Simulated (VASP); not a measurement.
Co:

```
Co
1.0
     2.51000    0.00000    0.00000
    -1.25500    2.17372    0.00000
     0.00000    0.00000    4.07122
Co
2
Direct
  0.00000 0.00000 0.00000
  0.33333 0.66667 0.50000
```

| Property | Result |
| --- | --- |
| Program | VASP 6.6.1 |
| Task | relaxation of cell and atoms |
| Functional | PBEsol |
| Potentials or basis | VASP PAW PBE potentials, release 64 (Co) |
| Cutoff | 600 eV |
| k mesh | 25 × 25 × 13 |
| Occupations | methfessel-paxton, width 0.1 eV |
| Spin | no spin polarisation |

At the start: pressure -25.8 GPa; volume 11.11 Å³/atom.

Q: Where does the relaxation end?

A: Over 8 steps the energy falls by 113.1 meV/atom and the volume is 9.86 Å³/atom (-11.3 %); space group P6_3/mmc (No. 194, to 0.1 Å) before and after.

The path:
```csv
step,energy change (eV),largest force (eV/Å),pressure (GPa),volume (Å³)
1,0.0000,0.0000,-25.78,22.21
2,0.2392,0.0000,62.29,16.95
3,-0.2258,0.0000,-1.22,19.80
4,-0.2262,0.0000,-0.25,19.73
5,-0.2261,0.0000,0.44,19.68
6,-0.2262,0.0000,-0.56,19.75
7,-0.2263,0.0000,-0.16,19.73
8,-0.2263,0.0000,0.04,19.71
```

Final structure:
```
Co
1.0
     2.41625    0.00000    0.00000
    -1.20812    2.09253    0.00000
     0.00000    0.00000    3.89863
Co
2
Direct
  0.00000 0.00000 0.00000
  0.33333 0.66667 0.50000
```

Caveat: the PAW data sets were made with another functional, which shifts forces and pressure a little; the run has no spin polarisation.

The PBEsol cell relaxation behind this (2 atoms in its input) needed 16 min (wall time) on one MPI rank of virtual AMD Turin. Launch command: `mpirun -np 1 vasp_std > vasp.out`. The host was shared with other jobs, which can slow a run.
